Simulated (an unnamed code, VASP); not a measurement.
## ZrH in VASP and in the unnamed code

```
Zr H
1.0
     3.24279    0.00000    0.00000
     0.00000    3.24279    0.00000
     0.00000    0.00000    4.94800
Zr H
2 2
Cartesian
  0.0000 1.6214 0.0000
  1.6214 0.0000 2.4740
  0.0000 0.0000 3.7110
  0.0000 0.0000 1.2370
```

Alike in both runs: task relaxation of cell and atoms; functional PBEsol; k mesh 14 × 14 × 8; occupations gaussian, width 0.1 eV; no spin polarisation.

```csv
,VASP,unnamed code
version,VASP 6.6.1,unnamed code
potentials or method,"VASP PAW PBE potentials, release 64 (Zr_sv, H), cutoff 600 eV","scalar-relativistic, plane waves, PAW"
valence electrons in the cell,26,26
```

```csv
,VASP,unnamed code,unnamed code less VASP
"gap on the k mesh at the Fermi level, each at its own relaxed structure (eV)",none,none,-
relaxed volume (Å³/atom),12.71,12.70,-0.009
relaxed cell length with the largest relative difference (Å),4.992,4.991,-0.0012
```

VASP's potentials were made for PBE, not for PBEsol. A gap of «none» marks a metal or a gap that the smearing closes.

Cost of the runs:

- unnamed code: 38 s of wall time on 1 thread of an Arm Neoverse V2, started by `dft run input.yaml --threads 1 --pin off --max-ram 3072MiB --backend cpu --events-out ev --progress --plain --runs-dir out`.

Each time is that of a single run on a shared host, so it is rough. The unnamed code's time covers its whole relaxation, of 5 steps. The unnamed code was a development build.
